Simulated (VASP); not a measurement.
# MgSi (P4/mmm) in VASP: a series of runs, part 2 of 2

VASP 6.6.1. The steps go on from the part before.

### 3 Single point, PBE

This run uses another cell than the first one, of 12.47 Å³/atom.

INCAR reads:

```
SYSTEM = MgSi
PREC     = Accurate       ! precision mode
ENCUT    = 600            ! plane-wave cutoff, eV
EDIFF    = 1E-6           ! SCF threshold, eV
ISMEAR   = 0              ! smearing method
SIGMA    = 0.1            ! smearing width, eV
LREAL    = .False.        ! projectors in reciprocal space
LASPH    = .True.         ! aspherical terms in the spheres
NELM     = 120            ! most SCF steps
ALGO     = Normal         ! electronic algorithm
ISIF     = 2              ! what is computed and relaxed
LWAVE    = .False.        ! write WAVECAR
LCHARG   = .True.         ! write CHGCAR
GGA      = PE             ! functional
LELF     = .True.         ! ELF
LVHAR    = .True.       
NBANDS   = 10             ! bands
GGA_COMPAT= .False.
```

KPOINTS reads:

```
Automatic mesh
0
Gamma
  8 8 6
  0 0 0
```

POSCAR reads:

```
MgSi
1.0
    2.5852256106      0.0000000000      0.0000000000
    0.0000000000      2.5852256106      0.0000000000
    0.0000000000      0.0000000000      3.7307901321
Mg Si
1 1
Direct
    0.0000000000      0.0000000000      0.0000000000
    0.5000000000      0.5000000000      0.5000000000
```

Potentials or basis: VASP PAW PBE potentials, release 64 (Mg, Si).

Started as:

```console
> cat potpaw_PBE.64/Mg/POTCAR potpaw_PBE.64/Si/POTCAR > POTCAR
> mpirun -np 1 vasp_std > vasp.out
```

OUTCAR:

```text
SYSTEM = MgSi
   PREC = Accurate
   ENCUT = 600
   EDIFF = 1E-6
   ISMEAR = 0
   LREAL = .False.
   LASPH = .True.
   NELM = 120
   ISIF = 2
   GGA = PE

 ion  position               nearest neighbor table
   1  0.000  0.000  0.000-   2 2.61   2 2.61   2 2.61   2 2.61   2 2.61   2 2.61   2 2.61   2 2.61

   2  0.500  0.500  0.500-   1 2.61   1 2.61   1 2.61   1 2.61   1 2.61   1 2.61   1 2.61   1 2.61

  LATTYP: Found a simple tetragonal cell.
 ALAT       =     2.5852256106
 C/A-ratio  =     1.4431197482

  Lattice vectors:

 A1 = (   2.5852256106,   0.0000000000,   0.0000000000)
 A2 = (   0.0000000000,   2.5852256106,   0.0000000000)
 A3 = (   0.0000000000,   0.0000000000,   3.7307901321)

Analysis of symmetry for initial positions (statically):
=====================================================================
 Subroutine PRICEL returns:
 Original cell was already a primitive cell.

 Routine SETGRP: Setting up the symmetry group for a
 simple tetragonal supercell.

 Subroutine GETGRP returns: Found 16 space group operations
 (whereof 16 operations were pure point group operations)
 out of a pool of 16 trial point group operations.

The static configuration has the point symmetry D_4h.
[... 172 lines left out ...]
      2       5.6281      2.00000
      3       8.0694      2.00000
      4      15.0705      0.00000
      5      15.8606      0.00000
      6      15.8606      0.00000
      7      21.6628      0.00000
      8      23.9375      0.00000
      9      23.9375      0.00000
     10      24.3116      0.00000
[... 287 lines left out ...]
 k-point    24 :       0.5000    0.1250    0.1667
  band No.  band energies     occupation
      1       1.1122      2.00000
      2       2.4560      2.00000
      3       7.8358      2.00000
      4      10.7187      0.00000
      5      14.5358      0.00000
      6      16.7590      0.00000
      7      17.1818      0.00000
      8      18.8460      0.00000
      9      22.8813      0.00000
     10      26.0319      0.00000

 [... further k-points ...]

------------------------ aborting loop because EDIFF is reached ----------------------------------------

  FORCE on cell =-STRESS in cart. coord.  units (eV):
  Direction    XX          YY          ZZ          XY          YZ          ZX
  --------------------------------------------------------------------------------------
  -------------------------------------------------------------------------------------
  Total        6.2413399      6.2413399      6.2363298      0.0000000      0.0000000      0.0000000
  in kB      401.0427755    401.0427755    400.7208481      0.0000000      0.0000000      0.0000000
  external PRESSURE =     400.9354664 kB  Pullay stress =       0.0000000 kB

 VOLUME and BASIS-vectors are now :
 -----------------------------------------------------------------------------
  energy-cutoff  :      600.00
  volume of cell :       24.93
      direct lattice vectors                 reciprocal lattice vectors
     2.585225611  0.000000000  0.000000000     0.386813436  0.000000000  0.000000000
     0.000000000  2.585225611  0.000000000     0.000000000  0.386813436  0.000000000
     0.000000000  0.000000000  3.730790132     0.000000000  0.000000000  0.268039735

 POSITION                                       TOTAL-FORCE (eV/Angst)
 -----------------------------------------------------------------------------------
      0.00000      0.00000      0.00000         0.000000      0.000000      0.000000
      1.29261      1.29261      1.86540         0.000000      0.000000      0.000000
 -----------------------------------------------------------------------------------
    total drift:                               -0.000000     -0.000000     -0.000000

  FREE ENERGIE OF THE ION-ELECTRON SYSTEM (eV)
  ---------------------------------------------------
  free  energy   TOTEN  =        -5.8351335313 eV

  energy  without entropy=       -5.8326529719  energy(sigma->0) =       -5.83389325
```

Wall time 16 s (1 thread of Intel Xeon (Emerald Rapids), shared host); peak memory 0.16 GiB.

Results:

```
Free energy            : -5.8351 eV
Pressure               : 40.1 GPa
Band gap on the k mesh : zero (bands 3 and 4 overlap by 8.81 eV)
```

Caveat: the cell stands under pressure.

### 4 Relaxation of cell and atoms, PBE, target pressure 40 GPa, at which the enthalpy is minimised

This run uses another cell than the first one, of 17.33 Å³/atom.

INCAR reads:

```
SYSTEM = MgSi
PREC = Accurate
ENCUT = 600
EDIFF = 1E-7
ISMEAR = 0
SIGMA = 0.1
LREAL = .FALSE.
LASPH = .TRUE.
NELM = 120
ALGO = Normal
ISIF = 3
LWAVE = .FALSE.
LCHARG = .FALSE.
GGA = PE
IBRION = 2
NSW = 80
EDIFFG = -0.03
PSTRESS = 400.0
GGA_COMPAT = .FALSE.
NELMIN = 4
```

KPOINTS reads:

```
regular mesh
0
G
  8 8 6
  0 0 0
```

POSCAR reads:

```
MgSi
1.0
    2.9500000000      0.0000000000      0.0000000000
    0.0000000000      2.9500000000      0.0000000000
    0.0000000000      0.0000000000      3.9825000000
Mg Si
1 1
Direct
    0.0000000000      0.0000000000      0.0000000000
    0.5000000000      0.5000000000      0.5000000000
```

Started as:

```console
> cat potpaw_PBE.64/Mg/POTCAR potpaw_PBE.64/Si/POTCAR > POTCAR
> mpirun -np 1 vasp_std > vasp.out
```

Wall time 39 s (1 thread of Intel Xeon 8481C, shared host); peak memory 0.17 GiB.

Results (log left out):

```yaml
Free_energy: -5.8384 eV
Relaxed_volume: 12.47 Å³/atom
Relaxed_cell: a = 2.587 Å, b = 2.587 Å, c = 3.727 Å, α = 90.00°, β = 90.00°, γ = 90.00°
Space_group_after_relaxing_to_0.1_Å: P4/mmm (No. 123)
Energy_change_on_relaxing_the_run_minimises_the_enthalpy: +465.1 meV/atom
Ionic_steps: 8
Pressure_after_relaxing: 40.0 GPa
Band_gap_on_the_k_mesh: zero (bands 3 and 4 overlap by 8.78 eV)
```

Stress tensor (GPa, compression positive):
```
39.86  0.00  0.00
 0.00 39.86  0.00
 0.00  0.00 40.35
```

Step by step:
```tsv
step	energy change (eV)	largest force (eV/Å)	pressure (GPa)	volume (Å³)
1	0.0000	0.0000	0.15	34.66
2	5.6509	0.0000	188.60	17.22
3	0.7544	0.0000	34.87	25.87
4	0.8657	0.0000	38.52	25.38
5	0.9134	0.0000	40.07	25.19
6	0.9147	0.0000	39.74	25.04
7	0.9550	0.0000	40.38	24.86
8	0.9302	0.0000	40.03	24.95
```

Final structure:
```
Mg Si
1.0
     2.58727    0.00000    0.00000
     0.00000    2.58727    0.00000
     0.00000    0.00000    3.72670
Mg Si
1 1
Direct
  0.00000 0.00000 0.00000
  0.50000 0.50000 0.50000
```

Levels at points of the mesh, in eV from the Fermi level:
| k point | band 1 | band 2 | band 3 | band 4 | band 5 | band 6 |
| --- | --- | --- | --- | --- | --- | --- |
| (0.00, 0.00, 0.00) | -13.62 | -3.83 | -1.39 | 5.57 | 6.35 | 6.35 |
| (0.50, 0.00, 0.00) | -8.92 | -7.54 | -0.40 | 2.80 | 3.13 | 5.31 |
| (0.50, 0.50, 0.00) | -3.86 | -3.84 | -3.84 | -0.15 | 3.95 | 5.49 |
| (0.00, 0.00, 0.50) | -12.27 | -8.93 | 6.89 | 6.89 | 7.08 | 8.94 |
| (0.50, 0.00, 0.50) | -7.63 | -6.50 | -4.87 | -1.89 | 10.63 | 11.54 |
| (0.50, 0.50, 0.50) | -3.05 | -3.05 | -1.66 | -1.07 | 0.65 | 1.28 |

Caveat: the cell is relaxed towards a set pressure, so the run minimises the enthalpy, not the energy; the volume moved by over 15 % at a fixed basis, so the end points are rough.

### 5 Relaxation of cell and atoms, PBE

This run uses another cell than the first one, of 17.33 Å³/atom.

INCAR reads:

```
PREC = Accurate
ENCUT = 600
EDIFF = 1E-7
ISMEAR = 0
SIGMA = 0.1
LREAL = False
LASPH = True
NELM = 120
ALGO = Normal
ISIF = 3
LWAVE = False
LCHARG = False
GGA = PE
IBRION = 2
NSW = 80
EDIFFG = -0.03
GGA_COMPAT = False
NELMIN = 4
```

KPOINTS reads:

```
regular mesh
0
Gamma
  8 8 6
```

POSCAR is that of step 4.

Started as:

```console
> cat potpaw_PBE.64/Mg/POTCAR potpaw_PBE.64/Si/POTCAR > POTCAR
> mpirun -np 1 vasp_std > vasp.out
```

Wall time 11 s (1 thread of Intel Xeon 8481C, shared host); peak memory 0.17 GiB.

It converged, with:

```
Free energy                           : -6.7690 eV
Relaxed volume                        : 17.37 Å³/atom
Relaxed cell                          : a = 2.948 Å, b = 2.948 Å, c = 3.996 Å, α = 90.00°, β = 90.00°, γ = 90.00°
Space group after relaxing (to 0.1 Å) : P4/mmm (No. 123)
Energy gained by relaxing             : 0.2 meV/atom
Ionic steps                           : 2
Pressure after relaxing               : 0.0 GPa
Band gap on the k mesh                : zero (bands 3 and 4 overlap by 6.11 eV)
```

Stress tensor (GPa, compression positive):
```
-0.13  0.00  0.00
 0.00 -0.13  0.00
 0.00  0.00  0.14
```

The path:
```tsv
step	energy change (eV)	largest force (eV/Å)	pressure (GPa)	volume (Å³)
1	0.0000	0.0000	0.15	34.66
2	-0.0003	0.0000	-0.04	34.74
```

Final structure:
```
Mg Si
1.0
     2.94829    0.00000    0.00000
     0.00000    2.94829    0.00000
     0.00000    0.00000    3.99618
Mg Si
1 1
Direct
  0.00000 0.00000 0.00000
  0.50000 0.50000 0.50000
```

Levels at points of the mesh, in eV from the Fermi level:
```
           k point  band 1  band 2  band 3  band 4  band 5  band 6  band 7
(0.00, 0.00, 0.00)  -11.11   -2.36   -0.37    4.08    4.08    5.27    7.99
(0.50, 0.00, 0.00)   -7.89   -5.80    0.19    3.00    3.31    4.61    6.17
(0.50, 0.50, 0.00)   -4.56   -3.09   -3.09    0.36    2.90    5.83    5.83
(0.00, 0.00, 0.50)   -9.98   -6.92    4.65    4.65    6.76    8.57    8.63
(0.50, 0.00, 0.50)   -6.91   -4.71   -3.75   -1.46    6.83   10.47   10.53
(0.50, 0.50, 0.50)   -3.45   -2.21   -2.21   -0.71    1.22    1.22    1.38
```

### 6 The runs side by side

```csv
task,cell,gap on the mesh (eV),pressure (GPa)
single point,"a = 2.507, b = 2.507, c = 3.644 Å, 2 atoms",none,60.3
single point,"a = 2.585, b = 2.585, c = 3.731 Å, 2 atoms",none,40.1
relaxation of cell and atoms,"relaxed to 40 GPa from a = 2.950, b = 2.950, c = 3.982 Å, 2 atoms",none,40.0
relaxation of cell and atoms,"relaxed from a = 2.950, b = 2.950, c = 3.982 Å, 2 atoms",none,0.0
```

Alike in all rows: level PBE; potentials or basis VASP PAW PBE potentials, release 64 (Mg, Si); no spin polarisation; k mesh 8 × 8 × 6; cutoff (eV) 600; smearing gaussian 0.1 eV.

Caveats: the cell stands under pressure (at least some runs); the cell is relaxed towards a set pressure, so the run minimises the enthalpy, not the energy (at least some runs); the volume moved by over 15 % at a fixed basis, so the end points are rough (at least some runs).

Total energies depend on the potentials used, so only differences within one code and one set of settings carry meaning.
